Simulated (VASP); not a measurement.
Crystal: Co.

```xyz
3
Lattice="3.2270 0.0000 0.0000 -1.6135 2.7946 0.0000 0.0000 0.0000 3.6673" Properties=species:S:1:pos:R:3 pbc="T T T"
Co    0.7003    0.0000    0.6112
Co   -0.3501    0.6064    3.0561
Co    1.2634    2.1882    1.8337
```

* Program: VASP 6.6.1
* Task: relaxation of cell and atoms
* Functional: PBE
* Potentials or basis: VASP PAW PBE potentials, release 64 (Co)
* Cutoff: 600 eV
* k mesh: 6 × 6 × 6
* Occupations: gaussian, width 0.1 eV
* Spin: no spin polarisation

At the start: pressure 75.2 GPa; volume 11.02 Å³/atom.

**Question.** Where does the relaxation end?

**Answer.** Over 34 steps the energy falls by 2418.5 meV/atom and the volume is 10.24 Å³/atom (-7.1 %); space group P3_221 (No. 154, to 0.1 Å) before, Fm-3m (No. 225, to 0.1 Å).

The path:
| step | energy change (eV) | largest force (eV/Å) | pressure (GPa) | volume (Å³) |
| --- | --- | --- | --- | --- |
| 1 | 0.0000 | 11.9074 | 75.22 | 33.07 |
| 2 | -0.9265 | 0.4872 | -26.38 | 63.52 |
| 3 | -1.8356 | 0.4048 | -27.96 | 57.50 |
| 4 | -2.5876 | 0.1480 | -28.45 | 52.93 |
| 5 | -4.2663 | 0.4175 | -18.52 | 42.32 |
| 6 | -4.1125 | 2.5878 | 4.43 | 37.53 |
| 7 | -4.3643 | 0.8376 | -13.31 | 40.71 |
| 8 | -4.3704 | 1.0680 | -10.75 | 40.09 |
| 9 | -4.6888 | 1.0586 | 0.76 | 36.11 |
| 10 | -4.7175 | 1.0076 | 7.78 | 34.60 |
| 11 | -4.8642 | 0.1821 | 4.12 | 34.73 |
| 12 | -4.8738 | 0.0451 | 3.62 | 34.78 |
| 13 | -4.8746 | 0.0125 | -3.30 | 36.10 |
| 14 | -4.8816 | 0.0131 | -0.08 | 35.45 |
| 15 | -4.8824 | 0.0091 | 0.01 | 35.44 |
| 16 | -4.8857 | 0.0019 | -0.02 | 35.42 |
| 17 | -4.8949 | 0.0198 | -0.05 | 35.36 |
| 18 | -4.9256 | 0.0262 | -0.02 | 35.20 |
| 19 | -5.0786 | 0.0626 | 0.01 | 34.72 |
| 20 | -6.0241 | 0.0707 | -2.26 | 33.17 |
| 21 | -6.4369 | 0.5227 | 30.92 | 28.16 |
| 22 | -7.0926 | 0.4417 | -0.22 | 31.11 |
| 23 | -7.1510 | 0.5191 | 8.40 | 29.84 |
| 24 | -7.1843 | 0.5046 | 5.06 | 30.24 |
| 25 | -7.1755 | 0.5115 | 6.59 | 30.06 |
| 26 | -7.1960 | 0.4575 | 2.24 | 30.50 |
| 27 | -7.2026 | 0.3605 | -5.21 | 31.36 |
| 28 | -7.2052 | 0.3926 | -2.68 | 31.06 |
| 29 | -7.2158 | 0.3534 | -2.24 | 31.01 |
| 30 | -7.2386 | 0.2303 | -1.26 | 30.87 |
| 31 | -7.2418 | 0.0144 | 1.61 | 30.57 |
| 32 | -7.2475 | 0.0918 | 0.32 | 30.70 |
| 33 | -7.2550 | 0.0283 | -0.14 | 30.71 |
| 34 | -7.2555 | 0.0062 | -0.31 | 30.71 |

Final structure:
```
Co
1.0
     2.45163    0.00000    0.00000
    -1.22582    2.12317    0.00000
     0.00000    0.00000    5.89982
Co
3
Direct
  0.33279 0.00000 0.16667
  0.00000 0.33279 0.83333
  0.66721 0.66721 0.50000
```

Caveat: the k points lie up to 0.49 Å⁻¹ apart in the final cell; the highest band is partly filled, so the run has too few bands; a cell axis changed by over 15 % at a fixed basis, so the end point is rough; the run has no spin polarisation.

The PBE cell relaxation behind this (3 atoms in its input) took 14 min (wall time) on one MPI rank of Intel Xeon 8259CL. The command was `mpirun -np 1 vasp_std > vasp.out`. The host was shared with other jobs.
